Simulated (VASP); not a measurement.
# CsH in VASP: further runs

CsH is run at these levels: r2SCAN; tasks: single point.

All numbers are computed with VASP 6.6.1; they aren't measurements. Logs are shortened: lines on timing, memory, paths and dates and some standing lists are left out, and cuts for length are marked.

**1. The cell of the first run**

The structure is hexagonal, space group P6_3/mmc (No. 194). Conventional cell: a = 3.086 Å, b = 3.086 Å, c = 6.229 Å, α = 90.00°, β = 90.00°, γ = 120.00°. Cs (site symmetry -3m) has 6 H at 2.37 Å and 8 Cs at 3.09 to 3.11 Å within 3.2 Å. Within 3.1 Å of H (site symmetry -6m2) lie 6 Cs at 2.37 Å and 6 H at 3.09 Å.

**2. Single point, r2SCAN**

POSCAR

```
CsH
1.0
    3.0864378179      0.0000000000      0.0000000000
   -1.5432189089      2.6729335575      0.0000000000
    0.0000000000      0.0000000000      6.2293576604
Cs H
2 2
Direct
    0.0000000000      0.0000000000      0.0000000000
    0.0000000000      0.0000000000      0.5000000000
    0.3333333333      0.6666666667      0.2500000000
    0.6666666667      0.3333333333      0.7500000000
```

INCAR.step1

```
PREC = Accurate
ENCUT = 550
ISMEAR = -1
SIGMA = 0.01
LREAL = F
LASPH = T
NELM = 120
NBANDS = 18
GGA = PE
ALGO = Normal
EDIFF = 1E-5
LWAVE = T
LCHARG = F
GGA_COMPAT = F
```

INCAR.step2

```
PREC = Accurate
ENCUT = 550
EDIFF = 1E-6
ISMEAR = -1
SIGMA = 0.01
LREAL = F
LASPH = T
NELM = 120
ALGO = Normal
ISIF = 2
LWAVE = F
LCHARG = T
METAGGA = R2SCAN
LMIXTAU = T
LELF = T
LVHAR = T
NBANDS = 18
ISTART = 1
GGA_COMPAT = F
```

KPOINTS

```
Automatic mesh
0
Gamma
  5 5 3
```

Potentials or basis: VASP PAW PBE potentials, release 64 (Cs_sv, H).

The run is started by

```sh
$ cat potpaw_PBE.64/Cs_sv/POTCAR potpaw_PBE.64/H/POTCAR > POTCAR
$ cp INCAR.step1 INCAR
$ mpirun -np 1 vasp_std > vasp.out
$ cp INCAR.step2 INCAR
$ mpirun -np 1 vasp_std > vasp.out
```

OUTCAR:

```text
PREC = Accurate
   ENCUT = 550
   EDIFF = 1E-6
   ISMEAR = -1
   LREAL = F
   LASPH = T
   NELM = 120
   ISIF = 2
   METAGGA = R2SCAN
   ISTART = 1

 ion  position               nearest neighbor table
   1  0.000  0.000  0.000-   2 3.11   2 3.11
   2  0.000  0.000  0.500-   1 3.11   1 3.11
   3  0.333  0.667  0.250-
   4  0.667  0.333  0.750-

  LATTYP: Found a hexagonal cell.
 ALAT       =     3.0864378179
 C/A-ratio  =     2.0183000689

  Lattice vectors:

 A1 = (   3.0864378179,   0.0000000000,   0.0000000000)
 A2 = (  -1.5432189089,   2.6729335575,   0.0000000000)
 A3 = (   0.0000000000,   0.0000000000,   6.2293576604)

Analysis of symmetry for initial positions (statically):
=====================================================================
 Subroutine PRICEL returns:
 Original cell was already a primitive cell.

 Routine SETGRP: Setting up the symmetry group for a
 hexagonal supercell.

 Subroutine GETGRP returns: Found 24 space group operations
 (whereof 12 operations were pure point group operations)
 out of a pool of 24 trial point group operations.

The static configuration has the point symmetry D_3d.
 The point group associated with its full space group is D_6h.

Analysis of symmetry for dynamics (positions and initial velocities):
=====================================================================
 Subroutine PRICEL returns:
 Original cell was already a primitive cell.

 Routine SETGRP: Setting up the symmetry group for a
 hexagonal supercell.

 Subroutine GETGRP returns: Found 24 space group operations
 (whereof 12 operations were pure point group operations)
 out of a pool of 24 trial point group operations.

The dynamic configuration has the point symmetry D_3d.
 The point group associated with its full space group is D_6h.

 Subroutine INISYM returns: Found 24 space group operations
 (whereof 12 operations are pure point group operations),
 and found     1 'primitive' translations

----------------------------------------------------------------------------------------

                                     Primitive cell

  volume of cell :      51.3912

  direct lattice vectors                    reciprocal lattice vectors
     3.086437818  0.000000000  0.000000000     0.323998104  0.187060392  0.000000000
    -1.543218909  2.672933557  0.000000000     0.000000000  0.374120785  0.000000000
     0.000000000  0.000000000  6.229357660     0.000000000  0.000000000  0.160530195

  length of vectors
     3.086437818  3.086437818  6.229357660     0.374120785  0.374120785  0.160530195

  position of ions in fractional coordinates (direct lattice)
     0.000000000  0.000000000  0.000000000
     0.000000000  0.000000000  0.500000000
     0.333333333  0.666666667  0.250000000
     0.666666667  0.333333333  0.750000000

  ion indices of the primitive-cell ions
   primitive index   ion index
                 1           1
                 2           2
                 3           3
                 4           4

----------------------------------------------------------------------------------------

 KPOINTS: Automatic mesh

Automatic generation of k-mesh.
 Grid dimensions read from file:
 generate k-points for:    5    5    3

 Generating k-lattice:

  Cartesian coordinates                     Fractional coordinates (reciprocal lattice)
     0.064799621  0.037412078  0.000000000     0.200000000 -0.000000000  0.000000000
     0.000000000  0.074824157  0.000000000     0.000000000  0.200000000  0.000000000
     0.000000000  0.000000000  0.053510065     0.000000000  0.000000000  0.333333333

  Length of vectors
     0.074824157  0.074824157  0.053510065

  Shift w.r.t. Gamma in fractional coordinates (k-lattice)
     0.000000000  0.000000000  0.000000000

 Subroutine IBZKPT returns following result:
 ===========================================

 Found     10 irreducible k-points:

 Following reciprocal coordinates:
            Coordinates               Weight
  0.000000  0.000000  0.000000      1.000000
  0.200000  0.000000  0.000000      6.000000
  0.400000  0.000000  0.000000      6.000000
  0.200000  0.200000  0.000000      6.000000
  0.400000  0.200000  0.000000      6.000000
  0.000000  0.000000  0.333333      2.000000
  0.200000  0.000000  0.333333     12.000000
  0.400000  0.000000  0.333333     12.000000
  0.200000  0.200000  0.333333     12.000000
  0.400000  0.200000  0.333333     12.000000
   k-points           NKPTS =     10   k-points in BZ     NKDIM =     10   number of bands    NBANDS=     18
   number of dos      NEDOS =    301   number of ions     NIONS =      4
   total plane-waves  NPLWV =  27648
   dimension x,y,z NGX =    24 NGY =   24 NGZ =   48
   dimension x,y,z NGXF=    48 NGYF=   48 NGZF=   96
   ions per type =               2   2
   NGX,Y,Z   is equivalent  to a cutoff of  12.93, 12.93, 12.81 a.u.
   NGXF,Y,Z  is equivalent  to a cutoff of  25.85, 25.85, 25.62 a.u.
 SYSTEM =  unknown system
[... 63 lines left out ...]

 k-point     1 :       0.0000    0.0000    0.0000
  band No.  band energies     occupation
      1     -18.7099      2.00000
      2     -17.6419      2.00000
      3      -7.5469      2.00000
      4      -1.5739      2.00000
      5       0.0908      2.00000
      6       0.0908      2.00000
[... 10 lines left out ...]
     17      15.7646      0.00000
     18      15.7646      0.00000

 k-point     2 :       0.2000    0.0000    0.0000
  band No.  band energies     occupation
      1     -18.1233      2.00000
      2     -17.0737      2.00000
      3      -6.8890      2.00000
      4      -3.2283      2.00000
      5      -2.1180      2.00000
      6      -1.1134      2.00000
[... 10 lines left out ...]
     17      15.9384      0.00000
     18      16.0003      0.00000

 k-point     3 :       0.4000    0.0000    0.0000
  band No.  band energies     occupation
      1     -16.8683      2.00000
      2     -15.8763      2.00000
      3      -7.0800      2.00000
      4      -5.7337      2.00000
      5      -5.3106      2.00000
      6      -1.7127      2.00000
[... 10 lines left out ...]
     17      19.4811      0.00000
     18      19.8412      0.00000

 k-point     4 :       0.2000    0.2000    0.0000
  band No.  band energies     occupation
      1     -17.1651      2.00000
      2     -16.1557      2.00000
      3      -5.7590      2.00000
      4      -5.6955      2.00000
      5      -4.4420      2.00000
      6      -2.9895      2.00000
[... 10 lines left out ...]
     17      16.2857      0.00000
     18      16.9660      0.00000

 k-point     5 :       0.4000    0.2000    0.0000
  band No.  band energies     occupation
      1     -16.3877      2.00000
      2     -15.4250      2.00000
      3      -7.1255      2.00000
      4      -5.7807      2.00000
      5      -4.6796      2.00000
      6      -4.3885      2.00000
[... 10 lines left out ...]
     17      16.6630      0.00000
     18      18.6980      0.00000

 k-point     6 :       0.0000    0.0000    0.3333
  band No.  band energies     occupation
      1     -18.4795      2.00000
      2     -17.9518      2.00000
      3      -6.4552      2.00000
      4      -3.7618      2.00000
      5       0.2421      2.00000
      6       0.2421      2.00000
[... 10 lines left out ...]
     17      16.4402      0.00000
     18      16.6027      0.00000

 k-point     7 :       0.2000    0.0000    0.3333
  band No.  band energies     occupation
      1     -17.8962      2.00000
      2     -17.3773      2.00000
      3      -5.8236      2.00000
      4      -3.3625      2.00000
      5      -2.7898      2.00000
      6      -2.4174      2.00000
[... 10 lines left out ...]
     17      15.2816      0.00000
     18      15.6750      0.00000

 k-point     8 :       0.4000    0.0000    0.3333
  band No.  band energies     occupation
      1     -16.6514      2.00000
      2     -16.1603      2.00000
      3      -6.8005      2.00000
      4      -6.1498      2.00000
      5      -4.2998      2.00000
      6      -1.9134      2.00000
[... 10 lines left out ...]
     17      17.4013      0.00000
     18      18.0672      0.00000

 k-point     9 :       0.2000    0.2000    0.3333
  band No.  band energies     occupation
      1     -16.9450      2.00000
      2     -16.4455      2.00000
      3      -5.4502      2.00000
      4      -4.9976      2.00000
      5      -4.5437      2.00000
      6      -2.7526      2.00000
[... 10 lines left out ...]
     17      14.7056      0.00000
     18      17.3694      0.00000

 k-point    10 :       0.4000    0.2000    0.3333
  band No.  band energies     occupation
      1     -16.1760      2.00000
      2     -15.6991      2.00000
      3      -6.8534      2.00000
      4      -6.2020      2.00000
      5      -4.1138      2.00000
      6      -3.7302      2.00000
[... 10 lines left out ...]
     17      18.3429      0.00000
     18      18.7261      0.00000

------------------------ aborting loop because EDIFF is reached ----------------------------------------

  FORCE on cell =-STRESS in cart. coord.  units (eV):
  Direction    XX          YY          ZZ          XY          YZ          ZX
  --------------------------------------------------------------------------------------
  -------------------------------------------------------------------------------------
  Total       20.4373677     20.4373677     20.6364548      0.0000000     -0.0000000      0.0000000
  in kB      637.1571757    637.1571757    643.3639345      0.0000000     -0.0000000      0.0000000
  external PRESSURE =     639.2260953 kB  Pullay stress =       0.0000000 kB

 VOLUME and BASIS-vectors are now :
 -----------------------------------------------------------------------------
  energy-cutoff  :      550.00
  volume of cell :       51.39
      direct lattice vectors                 reciprocal lattice vectors
     3.086437818  0.000000000  0.000000000     0.323998104  0.187060392  0.000000000
    -1.543218909  2.672933557  0.000000000     0.000000000  0.374120785  0.000000000
     0.000000000  0.000000000  6.229357660     0.000000000  0.000000000  0.160530195

 POSITION                                       TOTAL-FORCE (eV/Angst)
 -----------------------------------------------------------------------------------
      0.00000      0.00000      0.00000        -0.000000      0.000000     -0.000000
      0.00000      0.00000      3.11468        -0.000000      0.000000     -0.000000
     -0.00000      1.78196      1.55734        -0.000000      0.000000     -0.000000
      1.54322      0.89098      4.67202         0.000000     -0.000000      0.000000
 -----------------------------------------------------------------------------------
    total drift:                               -0.000000      0.000000      0.000000

  FREE ENERGIE OF THE ION-ELECTRON SYSTEM (eV)
  ---------------------------------------------------
  free  energy   TOTEN  =       -51.0196162203 eV

  energy  without entropy=      -51.0185071848  energy(sigma->0) =      -51.01906170
```

It took 37 s on 1 thread of Intel Xeon (Emerald Rapids), shared host; peak memory 0.17 GiB.

What came out:

- Free energy: -51.0196 eV
- Pressure: 63.9 GPa
- Band gap on the k mesh: zero (bands 10 and 11 overlap by 0.92 eV)

Levels at points of the mesh, in eV from the Fermi level:
```csv
k point,band 6,band 7,band 8,band 9,band 10,band 11,band 12,band 13,band 14,band 15
"(0.00, 0.00, 0.00)",-7.07,-6.42,-6.42,-3.53,0.92,1.95,4.93,4.93,5.05,6.45
```

Caveat: the k points lie up to 0.47 Å⁻¹ apart, too coarse for converged energies and pressures of a metal; the PAW data sets were made with another functional, which shifts forces and pressure a little; spin-orbit coupling is left out, which moves the levels of the heavy elements.

**3. Single point, r2SCAN**

This run uses another cell than the first one, of 12.97 Å³/atom.

POSCAR

```
CsH
1.0
    3.6026276259      0.0000000000      0.0000000000
   -1.8013138129      3.1199670444      0.0000000000
    0.0000000000      0.0000000000      4.6146419584
Cs H
2 2
Direct
    0.3333333333      0.6666666667     -0.0623028672
    0.6666666667      0.3333333333      0.4376971328
    0.3333333333      0.6666666667      0.4373028672
    0.6666666667      0.3333333333      0.9373028672
```

INCAR.step1

```
SYSTEM = CsH
ALGO     = Normal         ! electronic algorithm
EDIFF    = 1E-5           ! SCF threshold, eV
ENCUT    = 550            ! plane-wave cutoff, eV
GGA      = PE             ! functional
GGA_COMPAT= .False.      
ISMEAR   = -1             ! smearing method
LASPH    = .True.         ! aspherical terms in the spheres
LCHARG   = .False.        ! write CHGCAR
LREAL    = .False.        ! projectors in reciprocal space
LWAVE    = .True.         ! write WAVECAR
NBANDS   = 18             ! bands
NELM     = 120            ! most SCF steps
PREC     = Accurate       ! precision mode
SIGMA    = 0.01           ! smearing width, eV
```

INCAR.step2

```
SYSTEM = CsH
ALGO     = Normal         ! electronic algorithm
EDIFF    = 1E-6           ! SCF threshold, eV
ENCUT    = 550            ! plane-wave cutoff, eV
GGA_COMPAT= .False.      
ISIF     = 2              ! what is computed and relaxed
ISMEAR   = -1             ! smearing method
ISTART   = 1            
LASPH    = .True.         ! aspherical terms in the spheres
LCHARG   = .False.        ! write CHGCAR
LMIXTAU  = .True.       
LREAL    = .False.        ! projectors in reciprocal space
LWAVE    = .False.        ! write WAVECAR
METAGGA  = R2SCAN         ! meta-GGA
NBANDS   = 18             ! bands
NELM     = 120            ! most SCF steps
PREC     = Accurate       ! precision mode
SIGMA    = 0.01           ! smearing width, eV
```

KPOINTS

```
k-points
0
Gamma
  4 4 3
  0 0 0
```

Potentials or basis: VASP PAW PBE potentials, release 64 (Cs_sv, H).

The run is started by

```sh
$ cat potpaw_PBE.64/Cs_sv/POTCAR potpaw_PBE.64/H/POTCAR > POTCAR
$ cp INCAR.step1 INCAR
$ mpirun -np 1 vasp_std > vasp.out
$ cp INCAR.step2 INCAR
$ mpirun -np 1 vasp_std > vasp.out
```

It took 51 s on 1 thread of Intel Xeon (Emerald Rapids), shared host; peak memory 0.17 GiB.

Results (log left out):

| Item | Value |
| --- | --- |
| Free energy | -49.4840 eV |
| Pressure | 64.5 GPa |
| Largest force | 0.008 eV/Å |
| Band gap on the k mesh | 1.16 eV (least direct gap 1.75 eV) |

Forces in eV/Å, atoms in the order of the input:
```
Cs   0.000  0.000 -0.008
Cs   0.000  0.000 -0.008
H    0.000  0.000  0.008
H    0.000  0.000  0.008
```

Stress tensor (GPa, compression positive):
```
63.98  0.00  0.00
 0.00 63.98  0.00
 0.00  0.00 65.45
```

Levels at points of the mesh, in eV from the valence-band top:
```tsv
k point	band 8	band 9	band 10	band 11	band 12	band 13
(0.00, 0.00, 0.00)	-5.87	-5.48	-1.34	3.78	3.78	4.02
(0.50, 0.00, 0.00)	-7.33	-4.05	-0.43	2.89	3.64	6.67
```

Caveat: the k points lie up to 0.50 Å⁻¹ apart; the PAW data sets were made with another functional, which shifts forces and pressure a little; spin-orbit coupling is left out, which moves the levels of the heavy elements.

**4. Single point, r2SCAN**

This run uses another cell than the first one, of 32.42 Å³/atom.

POSCAR

```
CsH
1.0
    4.3683690847      0.0000000000      0.0000000000
   -2.1841845424      3.7831186005      0.0000000000
    0.0000000000      0.0000000000      7.8477503892
Cs H
2 2
Direct
    0.0000000000      0.0000000000      0.0000000000
    0.0000000000      0.0000000000      0.5000000000
    0.3333333333      0.6666666667      0.2500000000
    0.6666666667      0.3333333333      0.7500000000
```

INCAR.step1

```
SYSTEM = CsH
PREC     = Accurate       ! precision mode
ENCUT    = 550            ! plane-wave cutoff, eV
ISMEAR   = -1             ! smearing method
SIGMA    = 0.01           ! smearing width, eV
LREAL    = .FALSE.        ! projectors in reciprocal space
LASPH    = .TRUE.         ! aspherical terms in the spheres
NELM     = 120            ! most SCF steps
NBANDS   = 18             ! bands
GGA      = PE             ! functional
ALGO     = Normal         ! electronic algorithm
EDIFF    = 1E-5           ! SCF threshold, eV
LWAVE    = .TRUE.         ! write WAVECAR
LCHARG   = .FALSE.        ! write CHGCAR
GGA_COMPAT= .FALSE.
```

INCAR.step2

```
SYSTEM = CsH
PREC     = Accurate       ! precision mode
ENCUT    = 550            ! plane-wave cutoff, eV
EDIFF    = 1E-6           ! SCF threshold, eV
ISMEAR   = -1             ! smearing method
SIGMA    = 0.01           ! smearing width, eV
LREAL    = .FALSE.        ! projectors in reciprocal space
LASPH    = .TRUE.         ! aspherical terms in the spheres
NELM     = 120            ! most SCF steps
ALGO     = Normal         ! electronic algorithm
ISIF     = 2              ! what is computed and relaxed
LWAVE    = .FALSE.        ! write WAVECAR
LCHARG   = .FALSE.        ! write CHGCAR
METAGGA  = R2SCAN         ! meta-GGA
LMIXTAU  = .TRUE.       
NBANDS   = 18             ! bands
ISTART   = 1            
GGA_COMPAT= .FALSE.
```

KPOINTS

```
regular mesh
0
G
  5 5 3
  0 0 0
```

The run is started by

```sh
$ cat potpaw_PBE.64/Cs_sv/POTCAR potpaw_PBE.64/H/POTCAR > POTCAR
$ cp INCAR.step1 INCAR
$ mpirun -np 1 vasp_std > vasp.out
$ cp INCAR.step2 INCAR
$ mpirun -np 1 vasp_std > vasp.out
```

Run time: 3.8 min. Hardware: 1 thread of Intel Xeon 8481C, shared host; peak memory 0.29 GiB.

It converged, with:

```
Free energy            : -57.8774 eV
Pressure               : 0.1 GPa
Band gap on the k mesh : 2.97 eV (least direct gap 2.99 eV)
```

Levels at points of the mesh, in eV from the valence-band top:
| k point | band 8 | band 9 | band 10 | band 11 | band 12 | band 13 |
| --- | --- | --- | --- | --- | --- | --- |
| (0.00, 0.00, 0.00) | -7.91 | -1.50 | 0.00 | 3.19 | 4.18 | 5.57 |

Caveat: the PAW data sets were made with another functional, which shifts forces and pressure a little; spin-orbit coupling is left out, which moves the levels of the heavy elements.

**5. Summary**

```csv
cell,k mesh,gap on the mesh (eV),pressure (GPa)
"a = 3.086, b = 3.086, c = 6.229 Å, angles 90.0, 90.0, 120.0°, 4 atoms, atomic positions A",5 × 5 × 3,none,63.9
"a = 3.603, b = 3.603, c = 4.615 Å, angles 90.0, 90.0, 120.0°, 4 atoms, atomic positions B",4 × 4 × 3,1.16,64.5
"a = 4.368, b = 4.368, c = 7.848 Å, angles 90.0, 90.0, 120.0°, 4 atoms, atomic positions A",5 × 5 × 3,2.97,0.1
```

Alike in all rows: task single point; level r2SCAN; potentials or basis VASP PAW PBE potentials, release 64 (Cs_sv, H); no spin polarisation; cutoff (eV) 550; smearing fermi-dirac 0.01 eV.

Caveats: some runs use coarse meshes; the PAW data sets were made with another functional, which shifts forces and pressure a little; spin-orbit coupling is left out, which moves the levels of the heavy elements.

Absolute energies hang on the potentials; compare differences alone.
